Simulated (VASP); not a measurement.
# SnO2 (P4_2/mnm) in VASP: a series of runs, part 2 of 2

VASP 6.6.1.

### 3 Single point, PBE

INCAR

```
  PREC = Accurate
  ENCUT = 600
  EDIFF = 1E-6
  ISMEAR = -1
  SIGMA = 0.01
  LREAL = Auto
  LASPH = T
  NELM = 120
  ALGO = Normal
  ISIF = 2
  LWAVE = F
  LCHARG = T
  GGA = PE
  LELF = T
  LVHAR = T
  NBANDS = 354
  GGA_COMPAT = F
```

KPOINTS

```
regular mesh
0
Gamma
  1 1 1
```

POSCAR

```
SnO2
1.0
    9.6549200577      0.0000000000      0.0000000000
    0.0000000000      9.6549200577      0.0000000000
    0.0000000000      0.0000000000      9.7138600291
Sn O
24 48
Direct
    0.2500000000      0.2500000000      0.1666666667
    0.0000000000      0.0000000000      0.0000000000
    0.2500000000      0.2500000000      0.5000000000
    0.0000000000      0.0000000000      0.3333333333
    0.2500000000      0.2500000000      0.8333333333
    0.0000000000      0.0000000000      0.6666666667
    0.2500000000      0.7500000000      0.1666666667
    0.0000000000      0.5000000000      0.0000000000
    0.2500000000      0.7500000000      0.5000000000
    0.0000000000      0.5000000000      0.3333333333
    0.2500000000      0.7500000000      0.8333333333
    0.0000000000      0.5000000000      0.6666666667
    0.7500000000      0.2500000000      0.1666666667
    0.5000000000      0.0000000000      0.0000000000
    0.7500000000      0.2500000000      0.5000000000
    0.5000000000      0.0000000000      0.3333333333
    0.7500000000      0.2500000000      0.8333333333
    0.5000000000      0.0000000000      0.6666666667
    0.7500000000      0.7500000000      0.1666666667
    0.5000000000      0.5000000000      0.0000000000
    0.7500000000      0.7500000000      0.5000000000
    0.5000000000      0.5000000000      0.3333333333
    0.7500000000      0.7500000000      0.8333333333
    0.5000000000      0.5000000000      0.6666666667
    0.0967014476      0.4032985524      0.1666666667
    0.4032985524      0.0967014476      0.1666666667
    0.1532985524      0.1532985524      0.0000000000
    0.3467014476      0.3467014476      0.0000000000
    0.0967014476      0.4032985524      0.5000000000
    0.4032985524      0.0967014476      0.5000000000
    0.1532985524      0.1532985524      0.3333333333
    0.3467014476      0.3467014476      0.3333333333
    0.0967014476      0.4032985524      0.8333333333
    0.4032985524      0.0967014476      0.8333333333
    0.1532985524      0.1532985524      0.6666666667
    0.3467014476      0.3467014476      0.6666666667
    0.0967014476      0.9032985524      0.1666666667
    0.4032985524      0.5967014476      0.1666666667
    0.1532985524      0.6532985524      0.0000000000
    0.3467014476      0.8467014476      0.0000000000
    0.0967014476      0.9032985524      0.5000000000
    0.4032985524      0.5967014476      0.5000000000
    0.1532985524      0.6532985524      0.3333333333
    0.3467014476      0.8467014476      0.3333333333
    0.0967014476      0.9032985524      0.8333333333
    0.4032985524      0.5967014476      0.8333333333
    0.1532985524      0.6532985524      0.6666666667
    0.3467014476      0.8467014476      0.6666666667
    0.5967014476      0.4032985524      0.1666666667
    0.9032985524      0.0967014476      0.1666666667
    0.6532985524      0.1532985524      0.0000000000
    0.8467014476      0.3467014476      0.0000000000
    0.5967014476      0.4032985524      0.5000000000
    0.9032985524      0.0967014476      0.5000000000
    0.6532985524      0.1532985524      0.3333333333
    0.8467014476      0.3467014476      0.3333333333
    0.5967014476      0.4032985524      0.8333333333
    0.9032985524      0.0967014476      0.8333333333
    0.6532985524      0.1532985524      0.6666666667
    0.8467014476      0.3467014476      0.6666666667
    0.5967014476      0.9032985524      0.1666666667
    0.9032985524      0.5967014476      0.1666666667
    0.6532985524      0.6532985524      0.0000000000
    0.8467014476      0.8467014476      0.0000000000
    0.5967014476      0.9032985524      0.5000000000
    0.9032985524      0.5967014476      0.5000000000
    0.6532985524      0.6532985524      0.3333333333
    0.8467014476      0.8467014476      0.3333333333
    0.5967014476      0.9032985524      0.8333333333
    0.9032985524      0.5967014476      0.8333333333
    0.6532985524      0.6532985524      0.6666666667
    0.8467014476      0.8467014476      0.6666666667
```

Potentials or basis: VASP PAW PBE potentials, release 64 (Sn_d, O).

Launch:

```console
$ cat potpaw_PBE.64/Sn_d/POTCAR potpaw_PBE.64/O/POTCAR > POTCAR
$ mpirun -np 1 vasp_gam > vasp.out
```

OUTCAR:

```text
PREC = Accurate
   ENCUT = 600
   EDIFF = 1E-6
   ISMEAR = -1
   LREAL = Auto
   LASPH = T
   NELM = 120
   ISIF = 2
   GGA = PE

 ion  position               nearest neighbor table
   1  0.250  0.250  0.167-  31 2.09  32 2.09  27 2.09  28 2.09  25 2.09  26 2.09   3 3.24   5 3.24

   2  0.000  0.000  0.000-  37 2.09  45 2.09  50 2.09  58 2.09  27 2.09  64 2.09   4 3.24   6 3.24

   3  0.250  0.250  0.500-  31 2.09  32 2.09  35 2.09  36 2.09  29 2.09  30 2.09   1 3.24   5 3.24
[... 98 lines left out ...]
 A1 = (   9.6549200577,   0.0000000000,   0.0000000000)
 A2 = (   0.0000000000,   9.6549200577,   0.0000000000)
 A3 = (   0.0000000000,   0.0000000000,   9.7138600291)

Analysis of symmetry for initial positions (statically):
=====================================================================
 Subroutine PRICEL returns following result:

  LATTYP: Found a simple tetragonal cell.
 ALAT       =     4.8274600289
 C/A-ratio  =     0.6707364377

  Lattice vectors:

[... 176 lines left out ...]
 fundamental gap:      0.6531704862
 Fermi energy:         5.8812882011

 k-point     1 :       0.0000    0.0000    0.0000
  band No.  band energies     occupation
      1     -15.5121      2.00000
      2     -15.3375      2.00000
      3     -15.3375      2.00000
      4     -15.3375      2.00000
      5     -15.3375      2.00000
      6     -15.3375      2.00000
[... 316 lines left out ...]
    323      10.0518      0.00000
    324      10.0518      0.00000
 [bands above 324 left out]

------------------------ aborting loop because EDIFF is reached ----------------------------------------

  FORCE on cell =-STRESS in cart. coord.  units (eV):
  Direction    XX          YY          ZZ          XY          YZ          ZX
  --------------------------------------------------------------------------------------
  -------------------------------------------------------------------------------------
  Total       -0.5709179     -0.5709179      2.0904583      0.0000000      0.0000000      0.0000000
  in kB       -1.0101712     -1.0101712      3.6988174      0.0000000      0.0000000      0.0000000
  external PRESSURE =       0.5594916 kB  Pullay stress =       0.0000000 kB

 VOLUME and BASIS-vectors are now :
 -----------------------------------------------------------------------------
  energy-cutoff  :      600.00
  volume of cell :      905.50
      direct lattice vectors                 reciprocal lattice vectors
     9.654920058  0.000000000  0.000000000     0.103574136  0.000000000  0.000000000
     0.000000000  9.654920058  0.000000000     0.000000000  0.103574136  0.000000000
     0.000000000  0.000000000  9.713860029     0.000000000  0.000000000  0.102945688

 POSITION                                       TOTAL-FORCE (eV/Angst)
 -----------------------------------------------------------------------------------
      2.41373      2.41373      1.61898        -0.000000     -0.000000     -0.000000
      0.00000      0.00000      0.00000        -0.000000     -0.000000      0.000000
      2.41373      2.41373      4.85693        -0.000000     -0.000000      0.000000
      0.00000      0.00000      3.23795        -0.000000     -0.000000     -0.000000
      2.41373      2.41373      8.09488        -0.000000     -0.000000      0.000000
      0.00000      0.00000      6.47591        -0.000000     -0.000000      0.000000
[... 64 lines left out ...]
      6.30755      6.30755      6.47591        -0.002311     -0.002311      0.000000
      8.17483      8.17483      6.47591         0.002311      0.002311      0.000000
 -----------------------------------------------------------------------------------
    total drift:                                0.000000      0.000000      0.000000

  FREE ENERGIE OF THE ION-ELECTRON SYSTEM (eV)
  ---------------------------------------------------
  free  energy   TOTEN  =      -446.7098261628 eV

  energy  without entropy=     -446.7098261628  energy(sigma->0) =     -446.70982616
```

OSZICAR:

```text
N       E                     dE             d eps       ncg     rms          rms(c)
DAV:   1     0.191586604125E+05    0.19159E+05   -0.27570E+05   764   0.342E+03
DAV:   2     0.494489381938E+04   -0.14214E+05   -0.13702E+05   708   0.107E+03
DAV:   3     0.254149056792E+03   -0.46907E+04   -0.44514E+04   812   0.417E+02
DAV:   4    -0.474024735176E+03   -0.72817E+03   -0.70638E+03   806   0.177E+02
DAV:   5    -0.519300847587E+03   -0.45276E+02   -0.44643E+02   848   0.427E+01    0.532E+01
DAV:   6    -0.444749864155E+03    0.74551E+02   -0.32414E+02  1088   0.724E+01    0.188E+01
DAV:   7    -0.447015734258E+03   -0.22659E+01   -0.34408E+01   792   0.102E+01    0.115E+01
DAV:   8    -0.446944658313E+03    0.71076E-01   -0.51339E+00   904   0.667E+00    0.310E+00
DAV:   9    -0.446704504184E+03    0.24015E+00   -0.19206E+00  1008   0.520E+00    0.796E-01
DAV:  10    -0.446707803132E+03   -0.32989E-02   -0.14403E-01  1024   0.121E+00    0.198E-01
DAV:  11    -0.446709807721E+03   -0.20046E-02   -0.10880E-02   976   0.335E-01    0.780E-02
DAV:  12    -0.446709880543E+03   -0.72822E-04   -0.67144E-04   912   0.881E-02    0.606E-02
DAV:  13    -0.446709826448E+03    0.54094E-04   -0.50573E-04  1032   0.869E-02    0.137E-02
DAV:  14    -0.446709823000E+03    0.34480E-05   -0.49600E-05   856   0.182E-02    0.737E-03
DAV:  15    -0.446709824636E+03   -0.16358E-05   -0.19776E-06   512   0.391E-03    0.266E-03
DAV:  16    -0.446709825759E+03   -0.11232E-05   -0.88297E-07   408   0.219E-03    0.815E-04
DAV:  17    -0.446709826163E+03   -0.40336E-06   -0.29207E-07   408   0.181E-03
   1 F= -.44670983E+03 E0= -.44670983E+03  d E =-.915810E-14
```

stdout:

```text
POSCAR found type information on POSCAR SnO
 POSCAR found :  2 types and      72 ions
 scaLAPACK will be used
 LDA part: xc-table for (Slater+PW92), standard interpolation
 POSCAR, INCAR and KPOINTS ok, starting setup
 FFT: planning ... GRIDC
 FFT: planning ... GRID_SOFT
 FFT: planning ... GRID
 WAVECAR not read
 entering main loop
```

Run time: 12 min. Hardware: 1 thread of Oxide Virtual Turin-like, shared host; peak memory 0.95 GiB.

Results:

- Free energy: -446.7098 eV
- Pressure: 0.1 GPa
- Largest force: 0.003 eV/Å
- Band gap on the k mesh: 0.65 eV

Forces on the atoms (eV/Å):
```
Sn   0.000  0.000  0.000
Sn   0.000  0.000  0.000
Sn   0.000  0.000  0.000
Sn   0.000  0.000  0.000
Sn   0.000  0.000  0.000
Sn   0.000  0.000  0.000
Sn   0.000  0.000  0.000
Sn   0.000  0.000  0.000
Sn   0.000  0.000  0.000
Sn   0.000  0.000  0.000
Sn   0.000  0.000  0.000
Sn   0.000  0.000  0.000
Sn   0.000  0.000  0.000
Sn   0.000  0.000  0.000
Sn   0.000  0.000  0.000
Sn   0.000  0.000  0.000
Sn   0.000  0.000  0.000
Sn   0.000  0.000  0.000
Sn   0.000  0.000  0.000
Sn   0.000  0.000  0.000
Sn   0.000  0.000  0.000
Sn   0.000  0.000  0.000
Sn   0.000  0.000  0.000
Sn   0.000  0.000  0.000
O    0.002 -0.002  0.000
O   -0.002  0.002  0.000
O   -0.002 -0.002  0.000
O    0.002  0.002  0.000
O    0.002 -0.002  0.000
O   -0.002  0.002  0.000
O   -0.002 -0.002  0.000
O    0.002  0.002  0.000
O    0.002 -0.002  0.000
O   -0.002  0.002  0.000
O   -0.002 -0.002  0.000
O    0.002  0.002  0.000
O    0.002 -0.002  0.000
O   -0.002  0.002  0.000
O   -0.002 -0.002  0.000
O    0.002  0.002  0.000
O    0.002 -0.002  0.000
O   -0.002  0.002  0.000
O   -0.002 -0.002  0.000
O    0.002  0.002  0.000
O    0.002 -0.002  0.000
O   -0.002  0.002  0.000
O   -0.002 -0.002  0.000
O    0.002  0.002  0.000
O    0.002 -0.002  0.000
O   -0.002  0.002  0.000
O   -0.002 -0.002  0.000
O    0.002  0.002  0.000
O    0.002 -0.002  0.000
O   -0.002  0.002  0.000
O   -0.002 -0.002  0.000
O    0.002  0.002  0.000
O    0.002 -0.002  0.000
O   -0.002  0.002  0.000
O   -0.002 -0.002  0.000
O    0.002  0.002  0.000
O    0.002 -0.002  0.000
O   -0.002  0.002  0.000
O   -0.002 -0.002  0.000
O    0.002  0.002  0.000
O    0.002 -0.002  0.000
O   -0.002  0.002  0.000
O   -0.002 -0.002  0.000
O    0.002  0.002  0.000
O    0.002 -0.002  0.000
O   -0.002  0.002  0.000
O   -0.002 -0.002  0.000
O    0.002  0.002  0.000
```

Stress tensor (GPa, compression positive):
```
-0.10  0.00  0.00
 0.00 -0.10  0.00
 0.00  0.00  0.37
```

Levels at points of the mesh, in eV from the valence-band top:
```tsv
k point	band 310	band 311	band 312	band 313	band 314	band 315
(0.00, 0.00, 0.00)	-0.61	-0.61	0.00	0.65	3.87	3.87
```

Caveat: the k points lie up to 0.65 Å⁻¹ apart; semilocal functionals underestimate gaps, and a narrow one can read as zero; spin-orbit coupling is left out, which moves the levels of the heavy elements.
